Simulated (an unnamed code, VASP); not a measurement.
**TiNi in VASP and in the unnamed code**

```
Ni Ti
1.0
     2.75392    0.00000    0.00000
     0.00000    2.75392    0.00000
     0.00000    0.00000    3.60513
Ni Ti
1 1
Cartesian
  0.0000 0.0000 0.0000
  1.3770 1.3770 1.8026
```

Alike in both runs: task single point; functional PBEsol; k mesh 10 × 10 × 8; occupations fermi-dirac, width 0.05 eV; collinear spin.

|  | VASP | unnamed code |
| --- | --- | --- |
| version | VASP 6.6.1 | unnamed code |
| potentials or method | VASP PAW PBE potentials, release 64 (Ni, Ti_sv) | unnamed-code PAW |
| plane-wave cutoff (eV) | 520 | 420 |
| valence electrons in the cell | 22 | 30 |

|  | VASP | unnamed code | unnamed code less VASP |
| --- | --- | --- | --- |
| gap on the k mesh at the Fermi level (eV) | none | none | - |
| pressure (GPa) | -9.0 | -9.0 | -0.01 |
| traceless stress, the component that is largest in VASP (GPa) | -2.06 | -1.96 | +0.105 |
| net moment per atom (μB) | 0.00 | 0.00 | 0.000 |

VASP's potentials were made for PBE, not for PBEsol. A gap of «none» marks a metal or a gap that the smearing closes. VASP's potentials hold 22 valence electrons a cell and the unnamed code's 30, so a difference there can come from the potentials and not from the codes.

Cost of the runs:

|  | VASP | unnamed code |
| --- | --- | --- |
| wall time | not given | 9.1 s |
| run on | 1 core | 2 threads |
| processor | Intel Xeon 8259CL | Arm Neoverse V1 |
| launch command | `mpirun -np 1 vasp_std > vasp.out` | `dft run input.yaml --threads 2 --pin off --max-ram 5632MiB --backend cpu --events-out ev --progress --plain --runs-dir out` |

Each run was timed once on a host shared with other jobs, which can slow it. A run may also have computed things that aren't shown. The unnamed code was a development build.
